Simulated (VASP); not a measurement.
# NiO2 (P-3m1) in VASP: notebook

NiO2 is run at these levels: LDA; tasks: single point.

Program: VASP 6.6.1. These are calculated values, not measurements. Logs are shortened: lines on timing, memory, paths and dates and some standing lists are left out, and cuts for length are marked.

**1. The cell of the first run**

Symmetry: P-3m1, No. 164, trigonal system. Conventional cell: a = 2.848 Å, b = 2.848 Å, c = 3.959 Å, α = 90.00°, β = 90.00°, γ = 120.00°. Ni (site symmetry -3m) has 6 O at 1.90 Å within 2.5 Å. O (site symmetry 3m) has 3 Ni at 1.90 Å and 6 O at 2.53 to 2.62 Å within 2.7 Å.

**2. Single point, LDA**

File INCAR:

```
ALGO = Normal ; EDIFF = 1E-6
ENCUT = 700 ; GGA = CA
GGA_COMPAT = False ; ISIF = 2
ISMEAR = 0 ; LASPH = True
LCHARG = False ; LREAL = False
LWAVE = False ; NBANDS = 22
NELM = 120 ; PREC = Accurate
SIGMA = 0.05
```

File KPOINTS:

```
k-points
0
Gamma
  12 12 6
```

File POSCAR:

```
NiO2
1.0
    2.8475295614      0.0000000000      0.0000000000
   -1.4237647807      2.4660329382      0.0000000000
    0.0000000000      0.0000000000      3.9594898551
Ni O
1 2
Direct
    0.0000000000      0.0000000000      0.5000000000
    0.6666666667      0.3333333333      0.7423978784
    0.3333333333      0.6666666667      0.2576021216
```

Potentials or basis: VASP PAW LDA potentials, release 64 (Ni_sv_GW, O).

Run with:

```
$ cat potpaw_LDA.64/Ni_sv_GW/POTCAR potpaw_LDA.64/O/POTCAR > POTCAR
$ mpirun -np 1 vasp_std > vasp.out
```

OUTCAR:

```text
EDIFF = 1E-6
   ENCUT = 700
   GGA = CA
   ISIF = 2
   ISMEAR = 0
   LASPH = True
   LREAL = False
   NELM = 120
   PREC = Accurate

 ion  position               nearest neighbor table
   1  0.000  0.000  0.500-   2 1.90   3 1.90   2 1.90   3 1.90   2 1.90   3 1.90
   2  0.667  0.333  0.742-   1 1.90   1 1.90   1 1.90
   3  0.333  0.667  0.258-   1 1.90   1 1.90   1 1.90

  LATTYP: Found a hexagonal cell.
 ALAT       =     2.8475295614
 C/A-ratio  =     1.3905000000

  Lattice vectors:

 A1 = (   2.8475295614,   0.0000000000,   0.0000000000)
 A2 = (  -1.4237647807,   2.4660329382,   0.0000000000)
 A3 = (   0.0000000000,   0.0000000000,   3.9594898551)

Analysis of symmetry for initial positions (statically):
=====================================================================
 Subroutine PRICEL returns:
 Original cell was already a primitive cell.

 Routine SETGRP: Setting up the symmetry group for a
 hexagonal supercell.

 Subroutine GETGRP returns: Found 12 space group operations
 (whereof 12 operations were pure point group operations)
 out of a pool of 24 trial point group operations.

The static configuration has the point symmetry D_3d.

Analysis of symmetry for dynamics (positions and initial velocities):
=====================================================================
 Subroutine PRICEL returns:
 Original cell was already a primitive cell.

 Routine SETGRP: Setting up the symmetry group for a
 hexagonal supercell.

 Subroutine GETGRP returns: Found 12 space group operations
 (whereof 12 operations were pure point group operations)
 out of a pool of 24 trial point group operations.

The dynamic configuration has the point symmetry D_3d.

 Subroutine INISYM returns: Found 12 space group operations
 (whereof 12 operations are pure point group operations),
 and found     1 'primitive' translations

----------------------------------------------------------------------------------------

                                     Primitive cell

  volume of cell :      27.8039

  direct lattice vectors                    reciprocal lattice vectors
     2.847529561  0.000000000  0.000000000     0.351181604  0.202754794  0.000000000
    -1.423764781  2.466032938  0.000000000     0.000000000  0.405509588  0.000000000
     0.000000000  0.000000000  3.959489855     0.000000000  0.000000000  0.252557788

  length of vectors
     2.847529561  2.847529561  3.959489855     0.405509588  0.405509588  0.252557788

  position of ions in fractional coordinates (direct lattice)
     0.000000000  0.000000000  0.500000000
     0.666666667  0.333333333  0.742397878
     0.333333333  0.666666667  0.257602122

  ion indices of the primitive-cell ions
   primitive index   ion index
                 1           1
                 2           2
                 3           3

----------------------------------------------------------------------------------------

 KPOINTS: k-points

Automatic generation of k-mesh.
 Grid dimensions read from file:
 generate k-points for:   12   12    6

 Generating k-lattice:

  Cartesian coordinates                     Fractional coordinates (reciprocal lattice)
     0.029265134  0.016896233  0.000000000     0.083333333 -0.000000000  0.000000000
     0.000000000  0.033792466  0.000000000     0.000000000  0.083333333  0.000000000
     0.000000000  0.000000000  0.042092965     0.000000000  0.000000000  0.166666667

  Length of vectors
     0.033792466  0.033792466  0.042092965

  Shift w.r.t. Gamma in fractional coordinates (k-lattice)
     0.000000000  0.000000000  0.000000000

 Subroutine IBZKPT returns following result:
 ===========================================

 Found    100 irreducible k-points:

 Following reciprocal coordinates:
            Coordinates               Weight
  0.000000  0.000000  0.000000      1.000000
  0.083333 -0.000000  0.000000      6.000000
  0.166667  0.000000  0.000000      6.000000
  0.250000  0.000000  0.000000      6.000000
  0.333333  0.000000  0.000000      6.000000
  0.416667  0.000000  0.000000      6.000000
[... 16 lines left out ...]
  0.166667  0.000000  0.166667      6.000000
  0.000000  0.166667  0.166667      6.000000
 [... further k-points ...]
   k-points           NKPTS =    100   k-points in BZ     NKDIM =    100   number of bands    NBANDS=     22
   number of dos      NEDOS =    301   number of ions     NIONS =      3
   total plane-waves  NPLWV =  28224
   dimension x,y,z NGX =    28 NGY =   28 NGZ =   36
   dimension x,y,z NGXF=    56 NGYF=   56 NGZF=   72
   ions per type =               1   2
   NGX,Y,Z   is equivalent  to a cutoff of  16.35, 16.35, 15.12 a.u.
   NGXF,Y,Z  is equivalent  to a cutoff of  32.69, 32.69, 30.23 a.u.
 SYSTEM =  unknown system
   PREC   = accura    normal or accurate (medium, high low for compatibility)
   ISTART =      0    job   : 0-new  1-cont  2-samecut
   ICHARG =      2    charge: 1-file 2-atom 10-const
   ISPIN  =      1    spin polarized calculation?
   LNONCOLLINEAR =      F non collinear calculations
   LSORBIT =      F    spin-orbit coupling
   LASPH  =      T    aspherical Exc in radial PAW
   ENCUT  =  700.0 eV  51.45 Ry    7.17 a.u.   6.14  6.14  8.54*2*pi/ulx,y,z
   NELM   =    120;   NELMIN=  2; NELMDL= -5     # of ELM steps
   EDIFF  = 0.1E-05   stopping-criterion for ELM
   LREAL  =      F    real-space projection
[... 7 lines left out ...]
   TEBEG  =    0.0;   TEEND  =   0.0 temperature during run
   PSTRESS=    0.0 pullay stress
   NELECT =      30.0000    total number of electrons
   NUPDOWN=      -1.0000    fix difference up-down
   EMIN   =  10.00;   EMAX   =-10.00  energy-range for DOS
   EFERMI =   0.00;   METHOD = LEGACY
   ISMEAR =     0;   SIGMA  =   0.05  broadening in eV -4-tet -1-fermi 0-gaus
   EFERMI_NEDOS =   21; number of points for ismear=-14 and -15
   IALGO  =     38    algorithm
   IMIX   =      4    mixing-type and parameters
     AMIX     =   0.40;   BMIX     =  1.00
     AMIX_MAG =   1.60;   BMIX_MAG =  1.00
  volume/ion in A,a.u.               =       9.27        62.54
  Fermi-wavevector in a.u.,A,eV,Ry     =   1.679113  3.173063 38.360522  2.819419
  Thomas-Fermi vector in A             =   2.763082
   LORBIT       =      0    0 simple, 1 ext, 2 COOP (PROOUT), +10 PAW based schemes
   GGA     = CA    functional components
   LHFCALC =     F    Hartree Fock is set to
   AEXX    =    0.0000 exact exchange contribution
   IVDW    =     0    specifies the selected vdW correction
   LEPSILON=     F    determine dielectric tensor
   LRPA    =     F    only Hartree local field effects (RPA)
 non-spin polarized calculation
 Gauss-broadening in eV      SIGMA  =   0.05
  energy-cutoff  :      700.00
  volume of cell :       27.80
 maximum number of plane-waves:      1188
 NGX is ok and might be reduce to    28

 number of electron      29.9999989 magnetization

 Free energy of the ion-electron system (eV)
  ---------------------------------------------------
  ext. energy  EPLUGINS =         0.00000000
  ---------------------------------------------------
  free energy    TOTEN  =       -20.93647982 eV

  energy without entropy =      -20.93647982  energy(sigma->0) =      -20.93647982

 E-fermi :   3.6938     XC(G=0): -12.6570

 val. band max:        3.4651405223   @ k =   0.1667   0.0000   0.3333
 cond. band min:       3.9048849318   @ k =   0.3333   0.0000   0.3333
 fundamental gap:      0.4397444095
 Fermi energy:         3.6937699525

 k-point     1 :       0.0000    0.0000    0.0000
  band No.  band energies     occupation
      1     -99.7322      2.00000
      2     -60.7672      2.00000
      3     -60.7672      2.00000
      4     -60.5131      2.00000
      5     -16.1143      2.00000
      6     -13.2084      2.00000
[... 14 lines left out ...]
     21      22.0706      0.00000
     22      22.0706      0.00000

 k-point     2 :       0.0833   -0.0000    0.0000
  band No.  band energies     occupation
      1     -99.7323      2.00000
      2     -60.7703      2.00000
      3     -60.7681      2.00000
      4     -60.5128      2.00000
      5     -16.0242      2.00000
      6     -13.2269      2.00000
[... 14 lines left out ...]
     21      21.3623      0.00000
     22      22.2801      0.00000

 k-point     3 :       0.1667    0.0000    0.0000
  band No.  band energies     occupation
      1     -99.7315      2.00000
      2     -60.7781      2.00000
      3     -60.7700      2.00000
      4     -60.5116      2.00000
      5     -15.7656      2.00000
      6     -13.2825      2.00000
[... 14 lines left out ...]
     21      20.7590      0.00000
     22      22.8061      0.00000

 k-point     4 :       0.2500    0.0000    0.0000
  band No.  band energies     occupation
      1     -99.7305      2.00000
      2     -60.7886      2.00000
      3     -60.7726      2.00000
      4     -60.5101      2.00000
      5     -15.3748      2.00000
      6     -13.3764      2.00000
[... 14 lines left out ...]
     21      20.1874      0.00000
     22      22.4113      0.00000

 k-point     5 :       0.3333    0.0000    0.0000
  band No.  band energies     occupation
      1     -99.7296      2.00000
      2     -60.7993      2.00000
      3     -60.7751      2.00000
      4     -60.5086      2.00000
      5     -14.9131      2.00000
      6     -13.5138      2.00000
[... 14 lines left out ...]
     21      19.5627      0.00000
     22      21.3892      0.00000

 k-point     6 :       0.4167    0.0000    0.0000
  band No.  band energies     occupation
      1     -99.7289      2.00000
      2     -60.8070      2.00000
      3     -60.7770      2.00000
      4     -60.5075      2.00000
      5     -14.4640      2.00000
      6     -13.7036      2.00000
[... 14 lines left out ...]
     21      19.1007      0.00000
     22      20.9149      0.00000

 k-point     7 :       0.5000    0.0000    0.0000
  band No.  band energies     occupation
      1     -99.7288      2.00000
      2     -60.8099      2.00000
      3     -60.7778      2.00000
      4     -60.5071      2.00000
      5     -14.1929      2.00000
      6     -13.8744      2.00000
[... 324 lines left out ...]
      6     -13.3997      2.00000
[... 14 lines left out ...]
     21      22.0642      0.00000
     22      22.0642      0.00000

 k-point    21 :       0.0833   -0.0000    0.1667
  band No.  band energies     occupation
      1     -99.7321      2.00000
      2     -60.7703      2.00000
      3     -60.7681      2.00000
      4     -60.5127      2.00000
      5     -15.9176      2.00000
      6     -13.4080      2.00000
[... 14 lines left out ...]
     21      21.2922      0.00000
     22      22.3608      0.00000

 k-point    22 :       0.0000    0.0833    0.1667
  band No.  band energies     occupation
      1     -99.7321      2.00000
      2     -60.7702      2.00000
      3     -60.7681      2.00000
      4     -60.5127      2.00000
      5     -15.9168      2.00000
      6     -13.4099      2.00000
[... 14 lines left out ...]
     21      21.3698      0.00000
     22      22.1695      0.00000

 k-point    23 :       0.1667    0.0000    0.1667
  band No.  band energies     occupation
      1     -99.7315      2.00000
      2     -60.7781      2.00000
      3     -60.7700      2.00000
      4     -60.5117      2.00000
      5     -15.6676      2.00000
      6     -13.4320      2.00000
[... 14 lines left out ...]
     21      20.5109      0.00000
     22      22.9597      0.00000

 k-point    24 :       0.0000    0.1667    0.1667
  band No.  band energies     occupation
      1     -99.7315      2.00000
      2     -60.7781      2.00000
      3     -60.7700      2.00000
      4     -60.5117      2.00000
      5     -15.6610      2.00000
      6     -13.4458      2.00000
[... 14 lines left out ...]
     21      20.3333      0.00000
     22      22.5791      0.00000

 [... further k-points ...]

------------------------ aborting loop because EDIFF is reached ----------------------------------------

  FORCE on cell =-STRESS in cart. coord.  units (eV):
  Direction    XX          YY          ZZ          XY          YZ          ZX
  --------------------------------------------------------------------------------------
  -------------------------------------------------------------------------------------
  Total       -3.6648469     -3.6648469     -2.4168067      0.0000000      0.0000000      0.0000000
  in kB     -211.1835437   -211.1835437   -139.2663332      0.0000000      0.0000000      0.0000000
  external PRESSURE =    -187.2111402 kB  Pullay stress =       0.0000000 kB

 VOLUME and BASIS-vectors are now :
 -----------------------------------------------------------------------------
  energy-cutoff  :      700.00
  volume of cell :       27.80
      direct lattice vectors                 reciprocal lattice vectors
     2.847529561  0.000000000  0.000000000     0.351181604  0.202754794  0.000000000
    -1.423764781  2.466032938  0.000000000     0.000000000  0.405509588  0.000000000
     0.000000000  0.000000000  3.959489855     0.000000000  0.000000000  0.252557788

 POSITION                                       TOTAL-FORCE (eV/Angst)
 -----------------------------------------------------------------------------------
      0.00000      0.00000      1.97974         0.000000      0.000000      0.000000
      1.42376      0.82201      2.93952        -0.000000     -0.000000     -1.341296
     -0.00000      1.64402      1.01997         0.000000      0.000000      1.341296
 -----------------------------------------------------------------------------------
    total drift:                                0.000000     -0.000000      0.000000

  FREE ENERGIE OF THE ION-ELECTRON SYSTEM (eV)
  ---------------------------------------------------
  free  energy   TOTEN  =       -20.9364798183 eV

  energy  without entropy=      -20.9364798183  energy(sigma->0) =      -20.93647982
```

Run time: 78 s. Hardware: 1 thread of AMD EPYC 9R45 (Zen 5), shared host; peak memory 0.21 GiB.

Results:

```
Free energy            : -20.9365 eV
Pressure               : -18.7 GPa
Largest force          : 1.341 eV/Å
Band gap on the k mesh : 0.44 eV (least direct gap 0.68 eV)
```

Forces in eV/Å, atoms in the order of the input:
```
Ni   0.000  0.000  0.000
O    0.000  0.000 -1.341
O    0.000  0.000  1.341
```

Levels at points of the mesh, in eV from the valence-band top:
```tsv
k point	band 12	band 13	band 14	band 15	band 16	band 17	band 18	band 19
(0.00, 0.00, 0.00)	-1.27	-1.27	-0.67	-0.16	1.65	1.65	7.40	10.33
(0.50, 0.00, 0.00)	-2.96	-1.82	-1.79	-1.15	1.10	1.86	12.13	12.21
(0.00, 0.00, 0.50)	-2.21	-1.52	-1.52	-0.21	1.89	1.89	9.64	9.95
(0.50, 0.00, 0.50)	-1.83	-1.81	-1.30	-1.25	1.20	1.47	11.00	12.40
```

Caveat: the stress differs along the axes, from -21 to -14 GPa; the run has no spin polarisation; forces of over 1 eV/Å act on the atoms, so gaps and moduli don't describe the material at rest.

**3. Single point, LDA**

This run uses another cell than the first one, of the same volume but with other edges.

File INCAR:

```
SYSTEM = NiO2
PREC     = Accurate       ! precision mode
ENCUT    = 700            ! plane-wave cutoff, eV
EDIFF    = 1E-6           ! SCF threshold, eV
ISMEAR   = 0              ! smearing method
SIGMA    = 0.05           ! smearing width, eV
LREAL    = .FALSE.        ! projectors in reciprocal space
LASPH    = .TRUE.         ! aspherical terms in the spheres
NELM     = 120            ! most SCF steps
ALGO     = Normal         ! electronic algorithm
ISIF     = 2              ! what is computed and relaxed
LWAVE    = .FALSE.        ! write WAVECAR
LCHARG   = .TRUE.         ! write CHGCAR
LELF     = .TRUE.         ! ELF
LVHAR    = .TRUE.       
NBANDS   = 22             ! bands
GGA_COMPAT= .FALSE.
```

File KPOINTS:

```
regular mesh
0
G
  12 12 6
  0 0 0
```

File POSCAR:

```
NiO2
1.0
    2.6872726493      0.0000000000      0.0000000000
   -1.3436363247      2.3272463812      0.0000000000
    0.0000000000      0.0000000000      4.4458238710
Ni O
1 2
Direct
    0.0000000000      0.0000000000      0.5000000000
    0.6666666667      0.3333333333      0.7067356968
    0.3333333333      0.6666666667      0.2932643032
```

Potentials or basis: VASP PAW LDA potentials, release 64 (Ni_sv_GW, O).

Run with:

```
$ cat potpaw_LDA.64/Ni_sv_GW/POTCAR potpaw_LDA.64/O/POTCAR > POTCAR
$ mpirun -np 1 vasp_std > vasp.out
```

Wall time 60 s (1 thread of Intel Xeon Platinum 8488C (Sapphire Rapids), shared host); peak memory 0.23 GiB.

It converged, with:

```yaml
Free_energy: -20.9738 eV
Pressure: 17.1 GPa
Largest_force: 0.994 eV/Å
Band_gap_on_the_k_mesh: 0.97 eV (least direct gap 1.24 eV)
```

Forces in eV/Å, atoms in the order of the input:
```
Ni   0.000  0.000  0.000
O    0.000  0.000  0.994
O    0.000  0.000 -0.994
```

Stress tensor (GPa, compression positive):
```
21.34  0.00  0.00
 0.00 21.34  0.00
 0.00  0.00  8.59
```

Levels at points of the mesh, in eV from the valence-band top:
```tsv
k point	band 13	band 14	band 15	band 16	band 17	band 18
(0.00, 0.00, 0.00)	-1.35	-1.07	-0.55	2.41	2.41	8.36
(0.50, 0.00, 0.00)	-2.06	-1.97	-1.17	1.74	2.35	12.86
(0.00, 0.00, 0.50)	-1.39	-1.39	-0.07	2.47	2.47	10.42
(0.50, 0.00, 0.50)	-2.03	-1.91	-1.29	1.77	2.24	11.77
```

Caveat: the stress differs along the axes, from 9 to 21 GPa; the run has no spin polarisation.

[end of part 1 of 2]
